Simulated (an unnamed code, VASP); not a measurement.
**Ge: VASP beside the unnamed code**

Contents of INCAR:

```
PREC = Accurate
ENCUT = 520
EDIFF = 1E-6
ISMEAR = 0
SIGMA = 0.15
LREAL = False
LASPH = True
NELM = 100
ALGO = Fast
ISIF = 2
LWAVE = False
LCHARG = False
GGA = PS
NBANDS = 66
```

KPOINTS

```
Automatic mesh
0
Gamma
  10 6 6
```

File POSCAR:

```
Ge
1.0
   -3.9969482473      0.0000000000      0.0000000000
    0.0000000000      0.0000000000     -6.5963325278
    0.0000000000     -6.9229174395      0.0000000000
Ge
8
Direct
    0.0000000000      0.9370884642      0.3333333333
    0.5000000000      0.9370884642      0.8333333333
    0.5000000000      0.4370884642      0.1666666667
    1.0000000000      0.4370884642      0.6666666667
    0.0000000000      0.5629115358      0.3333333333
    0.5000000000      0.5629115358      0.8333333333
    0.5000000000      0.0629115358      0.1666666667
    1.0000000000      0.0629115358      0.6666666667
```

Input for the unnamed code:

```yaml
crystal:
  lattice:
    - [-3.9969482473, 0.0, 0.0]
    - [0.0, 0.0, -6.5963325278]
    - [0.0, -6.9229174395, 0.0]
  atoms:
    - { symbol: Ge, position: [0.0, 0.9370884642, 0.3333333333] }
    - { symbol: Ge, position: [0.5, 0.9370884642, 0.8333333333] }
    - { symbol: Ge, position: [0.5, 0.4370884642, 0.1666666667] }
    - { symbol: Ge, position: [1.0, 0.4370884642, 0.6666666667] }
    - { symbol: Ge, position: [0.0, 0.5629115358, 0.3333333333] }
    - { symbol: Ge, position: [0.5, 0.5629115358, 0.8333333333] }
    - { symbol: Ge, position: [0.5, 0.0629115358, 0.1666666667] }
    - { symbol: Ge, position: [1.0, 0.0629115358, 0.6666666667] }
basis:
  ecutwfc: 420
kpoints:
  mp_grid: { grid: [10, 6, 6] }
hamiltonian:
  xc: pbesol
  pseudopotentials: { kind: paw, paw: { folder: soft_1 } }
scf:
  occupations: { method: gaussian, width: 0.15 }
output:
  forces: true
  stress: true
  eigenvalues: true
  write_density: true
  write_potential: true
  elf: true
  volumetric_format: npy
```

Alike in both runs: task single point; functional PBEsol; k mesh 10 × 6 × 6; occupations gaussian, width 0.15 eV; no spin polarisation.

```csv
,VASP,unnamed code
version,VASP 6.6.1,unnamed code
potentials or method,"VASP PAW PBE potentials, release 64 (Ge_d)","scalar-relativistic, plane waves, PAW"
plane-wave cutoff (eV),520,420
valence electrons in the cell,112,112
```

```csv
,VASP,unnamed code,unnamed code less VASP
gap on the k mesh at the Fermi level (eV),none,none,-
pressure (GPa),-0.1,0.0,+0.13
rms of the force components (eV/Å),0.003,0.002,-0.0009
```

VASP's potentials were made for PBE, not for PBEsol, and the unnamed code warns of the same on its side. Atom by atom the forces differ by 0.001 eV/Å (rms over components). A gap of «none» marks a metal or a gap that the smearing closes. The functional is the same, so the differences come from potentials, cutoffs and numerics.

Time and hardware:

|  | VASP | unnamed code |
| --- | --- | --- |
| wall time | not given | 34 s |
| run on | 1 core | 4 threads |
| processor | virtual AMD Turin | Arm Neoverse V1 |
| launch command | `mpirun -np 1 vasp_std > vasp.out` | `dft run input.yaml --threads 4 --pin off --max-ram 8192MiB --backend cpu --events-out ev --progress --plain --runs-dir out` |

Each run was timed once on a host shared with other jobs, which can slow it. A time includes anything else that the run computed. The unnamed code was a development build. These times show the scale of the cost.
